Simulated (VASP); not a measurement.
# Ru in VASP: relaxation of the atoms with PBE

Aim: the relaxation of the atoms of Ru with PBE.

All numbers are computed with VASP 6.6.1; they aren't measurements. Logs are shortened: lines on timing, memory, paths and dates and some standing lists are left out, and cuts for length are marked.

## 1. The cell of the first run

The cell holds a slab with vacuum, 6 atoms: a = 2.720 Å, b = 2.720 Å, c = 25.742 Å, α = 90.00°, β = 90.00°, γ = 120.00°.

## 2. Relaxation of the atoms, PBE

Contents of INCAR:

```
SYSTEM = Ru
PREC = Accurate ; ENCUT = 520
EDIFF = 1E-6 ; ISMEAR = 0
SIGMA = 0.1 ; LREAL = .False.
LASPH = .True. ; NELM = 100
ALGO = Fast ; ISIF = 2
LWAVE = .False. ; LCHARG = .False.
LDIPOL = .True. ; IDIPOL = 3
DIPOL = 0.5 0.5 0.500 ; GGA = PE
IBRION = 2 ; NSW = 80
EDIFFG = -0.02 ; KPAR = 4
```

Contents of KPOINTS:

```
regular mesh
0
Gamma
  15 15 1
  0 0 0
```

Contents of POSCAR:

```
Ru
1.0
    2.7199966806      0.0000000000      0.0000000000
   -1.3599983403      2.3555862236      0.0000000000
    0.0000000000      0.0000000000     25.7419270485
Ru
6
Direct
    0.6666666667      0.3333333333      0.2913534789
    0.3333333333      0.6666666667      0.3748120874
    0.6666666667      0.3333333333      0.4582706958
    0.3333333333      0.6666666667      0.5417293042
    0.6666666667      0.3333333333      0.6251879126
    0.3333333333      0.6666666667      0.7086465211
```

Potentials or basis: VASP PAW PBE potentials, release 64 (Ru_pv).

On the command line:

```
$ cat potpaw_PBE.64/Ru_pv/POTCAR > POTCAR
$ mpirun -np 4 vasp_std > vasp.out
```

OUTCAR:

```text
SYSTEM = Ru
   PREC = Accurate
   ENCUT = 520
   EDIFF = 1E-6
   ISMEAR = 0
   LREAL = .False.
   LASPH = .True.
   NELM = 100
   ISIF = 2
   GGA = PE
   IBRION = 2
   NSW = 80
   EDIFFG = -0.02

 ion  position               nearest neighbor table
   1  0.667  0.333  0.291-   2 2.66   2 2.66   2 2.66
   2  0.333  0.667  0.375-   3 2.66   3 2.66   3 2.66   1 2.66   1 2.66   1 2.66
   3  0.667  0.333  0.458-   4 2.66   2 2.66   4 2.66   2 2.66   4 2.66   2 2.66
   4  0.333  0.667  0.542-   3 2.66   5 2.66   3 2.66   5 2.66   3 2.66   5 2.66
   5  0.667  0.333  0.625-   4 2.66   4 2.66   4 2.66   6 2.66   6 2.66   6 2.66
   6  0.333  0.667  0.709-   5 2.66   5 2.66   5 2.66

  LATTYP: Found a hexagonal cell.
 ALAT       =     2.7199966806
 C/A-ratio  =     9.4639553173

  Lattice vectors:

 A1 = (   2.7199966806,   0.0000000000,   0.0000000000)
 A2 = (  -1.3599983403,   2.3555862236,   0.0000000000)
 A3 = (   0.0000000000,   0.0000000000,  25.7419270485)

Analysis of symmetry for initial positions (statically):
=====================================================================
 Subroutine PRICEL returns:
 Original cell was already a primitive cell.

 Routine SETGRP: Setting up the symmetry group for a
 hexagonal supercell.

 Subroutine GETGRP returns: Found 12 space group operations
 (whereof 12 operations were pure point group operations)
 out of a pool of 24 trial point group operations.

The static configuration has the point symmetry D_3d.

Analysis of symmetry for dynamics (positions and initial velocities):
=====================================================================
 Subroutine PRICEL returns:
 Original cell was already a primitive cell.

 Routine SETGRP: Setting up the symmetry group for a
 hexagonal supercell.

 Subroutine GETGRP returns: Found 12 space group operations
 (whereof 12 operations were pure point group operations)
 out of a pool of 24 trial point group operations.

The dynamic configuration has the point symmetry D_3d.

 Subroutine INISYM returns: Found 12 space group operations
 (whereof 12 operations are pure point group operations),
 and found     1 'primitive' translations

----------------------------------------------------------------------------------------

                                     Primitive cell

  volume of cell :     164.9333

  direct lattice vectors                    reciprocal lattice vectors
     2.719996681  0.000000000  0.000000000     0.367647507  0.212261387  0.000000000
    -1.359998340  2.355586224  0.000000000     0.000000000  0.424522775  0.000000000
     0.000000000  0.000000000 25.741927048     0.000000000  0.000000000  0.038847131

  length of vectors
     2.719996681  2.719996681 25.741927048     0.424522775  0.424522775  0.038847131

  position of ions in fractional coordinates (direct lattice)
     0.666666667  0.333333333  0.291353479
     0.333333333  0.666666667  0.374812087
     0.666666667  0.333333333  0.458270696
     0.333333333  0.666666667  0.541729304
     0.666666667  0.333333333  0.625187913
     0.333333333  0.666666667  0.708646521

  ion indices of the primitive-cell ions
   primitive index   ion index
                 1           1
                 2           2
                 3           3
                 4           4
                 5           5
                 6           6

----------------------------------------------------------------------------------------

 KPOINTS: regular mesh

Automatic generation of k-mesh.
 Grid dimensions read from file:
 generate k-points for:   15   15    1

 Generating k-lattice:

  Cartesian coordinates                     Fractional coordinates (reciprocal lattice)
     0.024509834  0.014150759  0.000000000     0.066666667  0.000000000  0.000000000
     0.000000000  0.028301518  0.000000000     0.000000000  0.066666667  0.000000000
     0.000000000  0.000000000  0.038847131     0.000000000  0.000000000  1.000000000

  Length of vectors
     0.028301518  0.028301518  0.038847131

  Shift w.r.t. Gamma in fractional coordinates (k-lattice)
     0.000000000  0.000000000  0.000000000

 Subroutine IBZKPT returns following result:
 ===========================================

 Found     27 irreducible k-points:

 Following reciprocal coordinates:
            Coordinates               Weight
  0.000000  0.000000  0.000000      1.000000
  0.066667  0.000000  0.000000      6.000000
  0.133333  0.000000  0.000000      6.000000
  0.200000  0.000000  0.000000      6.000000
  0.266667  0.000000  0.000000      6.000000
  0.333333  0.000000  0.000000      6.000000
[... 16 lines left out ...]
  0.333333  0.200000  0.000000     12.000000
  0.400000  0.200000  0.000000      6.000000
 [... further k-points ...]
   k-points           NKPTS =     27   k-points in BZ     NKDIM =     27   number of bands    NBANDS=     50
   number of dos      NEDOS =    301   number of ions     NIONS =      6
   total plane-waves  NPLWV =  76800
   dimension x,y,z NGX =    20 NGY =   20 NGZ =  192
   dimension x,y,z NGXF=    40 NGYF=   40 NGZF=  384
   ions per type =               6
   NGX,Y,Z   is equivalent  to a cutoff of  12.22, 12.22, 12.40 a.u.
   NGXF,Y,Z  is equivalent  to a cutoff of  24.45, 24.45, 24.80 a.u.
 SYSTEM =  Ru
   PREC   = accura    normal or accurate (medium, high low for compatibility)
   ISTART =      0    job   : 0-new  1-cont  2-samecut
   ICHARG =      2    charge: 1-file 2-atom 10-const
   ISPIN  =      1    spin polarized calculation?
   LNONCOLLINEAR =      F non collinear calculations
   LSORBIT =      F    spin-orbit coupling
   LASPH  =      T    aspherical Exc in radial PAW
   ENCUT  =  520.0 eV  38.22 Ry    6.18 a.u.   5.06  5.06 47.86*2*pi/ulx,y,z
   NELM   =    100;   NELMIN=  2; NELMDL= -5     # of ELM steps
   EDIFF  = 0.1E-05   stopping-criterion for ELM
   LREAL  =      F    real-space projection
   EDIFFG = -.2E-01   stopping-criterion for IOM
   NSW    =     80    number of steps for IOM
   IBRION =      2    ionic relax: 0-MD 1-quasi-New 2-CG
   NFREE  =      1    steps in history (QN), initial steepest desc. (CG)
   ISIF   =      2    stress and relaxation
   ISYM   =      2    0-nonsym 1-usesym 2-fastsym
   POTIM  = 0.5000    time-step for ionic-motion
   TEBEG  =    0.0;   TEEND  =   0.0 temperature during run
   PSTRESS=    0.0 pullay stress
   NELECT =      84.0000    total number of electrons
   NUPDOWN=      -1.0000    fix difference up-down
   EMIN   =  10.00;   EMAX   =-10.00  energy-range for DOS
   EFERMI =   0.00;   METHOD = LEGACY
   ISMEAR =     0;   SIGMA  =   0.10  broadening in eV -4-tet -1-fermi 0-gaus
   EFERMI_NEDOS =   21; number of points for ismear=-14 and -15
   IALGO  =     68    algorithm
   IMIX   =      4    mixing-type and parameters
     AMIX     =   0.40;   BMIX     =  1.00
     AMIX_MAG =   1.60;   BMIX_MAG =  1.00
  volume/ion in A,a.u.               =      27.49       185.50
  Fermi-wavevector in a.u.,A,eV,Ry     =   1.307370  2.470571 23.255293  1.709216
  Thomas-Fermi vector in A             =   2.438109
   LORBIT       =      0    0 simple, 1 ext, 2 COOP (PROOUT), +10 PAW based schemes
   GGA     = PE    functional components
   LHFCALC =     F    Hartree Fock is set to
   AEXX    =    0.0000 exact exchange contribution
   IVDW    =     0    specifies the selected vdW correction
   LEPSILON=     F    determine dielectric tensor
   LRPA    =     F    only Hartree local field effects (RPA)
 conjugate gradient relaxation of ions
 non-spin polarized calculation
 RMM-DIIS sequential band-by-band and
 Gauss-broadening in eV      SIGMA  =   0.10
  energy-cutoff  :      520.00
  volume of cell :      164.93
 maximum number of plane-waves:      4485
   NGX = 11   NGY = 11   NGZ = 95

--------------------------------------- Ionic step        1  -------------------------------------------

 number of electron      84.0000033 magnetization

 Free energy of the ion-electron system (eV)
  ---------------------------------------------------
  ext. energy  EPLUGINS =         0.00000000
  ---------------------------------------------------
  free energy    TOTEN  =       -53.25765761 eV

  energy without entropy =      -53.22748453  energy(sigma->0) =      -53.24257107

------------------------ aborting loop because EDIFF is reached ----------------------------------------

  FORCE on cell =-STRESS in cart. coord.  units (eV):
  Direction    XX          YY          ZZ          XY          YZ          ZX
  --------------------------------------------------------------------------------------
  -------------------------------------------------------------------------------------
  Total       -3.7930488     -3.7930488     -3.4415380      0.0000000      0.0000000      0.0000000
  in kB      -36.8460199    -36.8460199    -33.4314114      0.0000000      0.0000000      0.0000000
  external PRESSURE =     -35.7078171 kB  Pullay stress =       0.0000000 kB
[... 267 lines left out ...]
--------------------------------------- Ionic step        8  -------------------------------------------

 number of electron      84.0000026 magnetization

 dipolmoment           0.000000      0.000000     -0.000000 electrons x Angstroem

------------------------ aborting loop because EDIFF is reached ----------------------------------------

  FORCE on cell =-STRESS in cart. coord.  units (eV):
  Direction    XX          YY          ZZ          XY          YZ          ZX
  --------------------------------------------------------------------------------------
  -------------------------------------------------------------------------------------
  Total       -2.4455443     -2.4455443      0.2120319      0.0000000      0.0000000      0.0000000
  in kB      -23.7562386    -23.7562386      2.0596971      0.0000000      0.0000000      0.0000000
  external PRESSURE =     -15.1509267 kB  Pullay stress =       0.0000000 kB
[... 27 lines left out ...]
--------------------------------------- Ionic step        9  -------------------------------------------

 number of electron      84.0000023 magnetization

 dipolmoment           0.000000      0.000000      0.000000 electrons x Angstroem

 Free energy of the ion-electron system (eV)
  ---------------------------------------------------
  ext. energy  EPLUGINS =         0.00000000
  ---------------------------------------------------
  free energy    TOTEN  =       -53.33354445 eV

  energy without entropy =      -53.30586558  energy(sigma->0) =      -53.31970501

 E-fermi :   3.8852     XC(G=0):  -7.7714

 val. band max:        3.8356787326   @ k =   0.2667   0.0667   0.0000
 cond. band min:       3.8868268380   @ k =   0.1333   0.1333   0.0000
 fundamental gap:      0.0511481054
 Fermi energy:         3.8852267179

 k-point     1 :       0.0000    0.0000    0.0000
  band No.  band energies     occupation
      1     -39.7788      2.00000
      2     -39.6870      2.00000
      3     -39.2835      2.00000
      4     -39.0035      2.00000
      5     -39.0035      2.00000
      6     -39.0017      2.00000
[... 1261 lines left out ...]
     49       9.1657      0.00000
     50       9.4345      0.00000

 [... further k-points ...]

------------------------ aborting loop because EDIFF is reached ----------------------------------------

 vacuum level on the upper side and lower side of the slab       (xc-potential included)        -0.007        -0.007

  FORCE on cell =-STRESS in cart. coord.  units (eV):
  Direction    XX          YY          ZZ          XY          YZ          ZX
  --------------------------------------------------------------------------------------
  -------------------------------------------------------------------------------------
  Total       -2.5277696     -2.5277696     -0.0679817      0.0000000     -0.0000000      0.0000000
  in kB      -24.5549828    -24.5549828     -0.6603800      0.0000000     -0.0000000      0.0000000
  external PRESSURE =     -16.5901152 kB  Pullay stress =       0.0000000 kB
[... 21 lines left out ...]
  FREE ENERGIE OF THE ION-ELECTRON SYSTEM (eV)
  ---------------------------------------------------
  free  energy   TOTEN  =       -53.3335444479 eV

  energy  without entropy=      -53.3058655761  energy(sigma->0) =      -53.31970501

 reached required accuracy - stopping structural energy minimisation

 vacuum level on the upper side and lower side of the slab         8.895         8.895
```

It took 11 min on 4 MPI ranks of Oxide Virtual Turin-like, shared host; peak memory 0.34 GiB.

Results:

```yaml
Free_energy: -53.3335 eV
Energy_gained_by_relaxing: 12.6 meV/atom
Ionic_steps: 9
Largest_force_after_relaxing: 0.014 eV/Å
Band_gap_on_the_k_mesh: zero (bands 42 and 43 overlap by 2.41 eV)
```

Forces on the atoms (eV/Å):
```
Ru   0.000  0.000 -0.005
Ru   0.000  0.000  0.014
Ru   0.000  0.000  0.001
Ru   0.000  0.000 -0.001
Ru   0.000  0.000 -0.014
Ru   0.000  0.000  0.005
```

The path:
```csv
step,energy change (eV),largest force (eV/Å),pressure (GPa)
1,0.0000,0.7884,-3.57
2,-0.0681,0.1868,-2.61
3,-0.0694,0.1539,-2.42
4,-0.0726,0.0706,-2.29
5,-0.0728,0.0772,-2.24
6,-0.0739,0.0577,-2.12
7,-0.0753,0.0326,-1.92
8,-0.0757,0.0256,-1.52
9,-0.0759,0.0137,-1.66
```

Final structure:
```yaml
crystal:
  lattice:
    - [2.72000, 0.00000, 0.00000]
    - [-1.36000, 2.35559, 0.00000]
    - [0.00000, 0.00000, 25.74193]
  atoms:
    - { symbol: Ru, position: [0.66667, 0.33333, 0.29423] }
    - { symbol: Ru, position: [0.33333, 0.66667, 0.37433] }
    - { symbol: Ru, position: [0.66667, 0.33333, 0.45764] }
    - { symbol: Ru, position: [0.33333, 0.66667, 0.54236] }
    - { symbol: Ru, position: [0.66667, 0.33333, 0.62567] }
    - { symbol: Ru, position: [0.33333, 0.66667, 0.70577] }
```

Levels at points of the mesh, in eV from the Fermi level:
| k point | band 37 | band 38 | band 39 | band 40 | band 41 | band 42 | band 43 | band 44 | band 45 | band 46 |
| --- | --- | --- | --- | --- | --- | --- | --- | --- | --- | --- |
| (0.00, 0.00, 0.00) | -2.10 | -2.00 | -1.98 | -1.98 | -1.10 | -1.10 | -0.83 | -0.55 | -0.55 | 0.22 |

The gap in the log of VASP goes by the Fermi energy; the results here count the filled bands.